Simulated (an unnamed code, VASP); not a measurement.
**ZrB2 in VASP and in the unnamed code**

```xyz
3
Lattice="3.1328 0.0000 0.0000 -1.5664 2.7131 0.0000 0.0000 0.0000 3.4894" Properties=species:S:1:pos:R:3 pbc="T T T"
Zr    0.0000    0.0000    0.0000
B     0.0000    1.8087    1.7447
B     1.5664    0.9044    1.7447
```

Alike in both runs: task relaxation of cell and atoms; functional LDA; k mesh 15 × 15 × 12; occupations fermi-dirac, width 0.15 eV; no spin polarisation.

|  | VASP | unnamed code |
| --- | --- | --- |
| version | VASP 6.6.1 | unnamed code |
| potentials or method | VASP PAW LDA potentials, release 64 (Zr_sv, B), cutoff 600 eV | scalar-relativistic, plane waves, PAW |
| valence electrons in the cell | 18 | 18 |

```csv
,VASP,unnamed code,unnamed code less VASP
"gap on the k mesh at the Fermi level, each at its own relaxed structure (eV)",none,none,-
relaxed volume (Å³/atom),9.91,9.89,-0.017
relaxed cell length with the largest relative difference (Å),3.491,3.489,-0.0025
```

LDA's correlation is that of Perdew and Zunger in VASP and of Perdew and Wang (1992) in the unnamed code. A gap of «none» marks a metal or a gap that the smearing closes.

How long it took:

|  | VASP | unnamed code |
| --- | --- | --- |
| wall time | not given | 6.5 s |
| run on | 1 core | 4 threads |
| processor | Intel Xeon Platinum 8559C (Emerald Rapids) | Intel Xeon Platinum 8559C (Emerald Rapids) |
| launch command | `mpirun -np 1 vasp_std > vasp.out` | `dft run input.yaml --threads 4 --pin off --max-ram 10240MiB --backend cpu --events-out ev --progress --plain --runs-dir out` |

Each run was timed once on a host shared with other jobs, which can slow it. The unnamed code's time covers its whole relaxation, of 5 steps. The unnamed code was a development build. These times show the scale of the cost.
